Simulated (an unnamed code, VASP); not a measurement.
**PtF2 in VASP and in the unnamed code**

```
Pt F
1.0
     1.79762   -2.41128    0.00000
     1.79762    2.41128    0.00000
     0.00000    0.00000    4.68935
Pt F
1 2
Direct
  0.50000 0.50000 0.27975
  0.74183 0.74183 0.60075
  0.25817 0.25817 0.60075
```

Alike in both runs: task relaxation of cell and atoms; functional PBE; k mesh 6 × 6 × 4; occupations gaussian, width 0.1 eV; no spin polarisation.

```csv
,VASP,unnamed code
version,VASP 6.6.1,unnamed code
potentials or method,"VASP PAW PBE potentials, release 64 (Pt_sv_GW, F)","scalar-relativistic, plane waves, PAW"
plane-wave cutoff (eV),700,420
valence electrons in the cell,32,32
```

The unnamed code gave:

| Property | Result |
| --- | --- |
| gap on the k mesh at the Fermi level, each at its own relaxed structure (eV) | 1.21 |
| relaxed volume (Å³/atom) | 19.28 |
| relaxed length of the cell vector where the two differ most in proportion (Å) | 4.321 |

Q: Which values does VASP return?

A: gap on the k mesh at the Fermi level, each at its own relaxed structure (eV): 0.77; relaxed volume (Å³/atom): 15.38; relaxed length of the cell vector where the two differ most in proportion (Å): 3.840.

One of these differences is far larger than is usual between the two programs; its cause wasn't traced.

Neither program's run includes spin-orbit coupling.

Run times:

|  | VASP | unnamed code |
| --- | --- | --- |
| wall time | not given | 51 s |
| run on | 1 core | 1 thread |
| processor | Intel Xeon Platinum 8488C (Sapphire Rapids) | AMD EPYC 9R14 (Zen 4) |
| launch command | `mpirun -np 1 vasp_std > vasp.out` | `dft run input.yaml --threads 1 --pin off --max-ram 2560MiB --backend cpu --events-out ev --progress --plain --runs-dir out` |

Each run was timed once on a shared host, so it is rough. The unnamed code's time covers its whole relaxation, of 31 steps. The unnamed code was a development build. These times show the scale of the cost.
